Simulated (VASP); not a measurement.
Write the native input for VASP 6.6.1 that does the following.

| Item | Value |
| --- | --- |
| Task | single point |
| Functional | LDA |
| Potentials or basis | VASP PAW LDA potentials, release 64 (Cu, I) |
| Cutoff | 600 eV |
| k mesh | 4 × 4 × 4 |
| Occupations | gaussian, width 0.01 eV |
| Spin | no spin polarisation |
| Dipole correction | no |
| Further INCAR settings | ALGO = Normal; EDIFF = 1e-06; NBANDS = 16 |

The structure of CuI lies in POSCAR:

```
CuI
1.0
    0.0000000000      3.0315000000      3.0315000000
    3.0315000000      0.0000000000      3.0315000000
    3.0315000000      3.0315000000      0.0000000000
Cu I
1 1
Direct
    0.2500000000      0.2500000000      0.2500000000
    0.0000000000      0.0000000000      0.0000000000
```

The input as run:

INCAR

```
SYSTEM = CuI
ALGO = Normal
EDIFF = 1E-6
ENCUT = 600
GGA_COMPAT = .False.
ISIF = 2
ISMEAR = 0
LASPH = .True.
LCHARG = .True.
LELF = .True.
LREAL = .False.
LVHAR = .True.
LWAVE = .False.
NBANDS = 16
NELM = 120
PREC = Accurate
SIGMA = 0.01
```

KPOINTS

```
k-points
0
Gamma
  4 4 4
  0 0 0
```

Potentials or basis: VASP PAW LDA potentials, release 64 (Cu, I).

Command:

```sh
$ cat potpaw_LDA.64/Cu/POTCAR potpaw_LDA.64/I/POTCAR > POTCAR
$ mpirun -np 1 vasp_std > vasp.out
```

Results of the run:

```json
{"Pressure": "-3.9 GPa", "Band gap on the k mesh": "0.99 eV"}
```

Caveat: the k points lie up to 0.45 Å⁻¹ apart; spin-orbit coupling is left out, which moves the levels of the heavy elements.

Wall time 13 s on 1 thread of Intel(R) Xeon(R) Platinum 8259CL CPU @ 2.50GHz (Skylake/Cascade Lake), with other jobs on the host, peak memory 0.17 GiB.
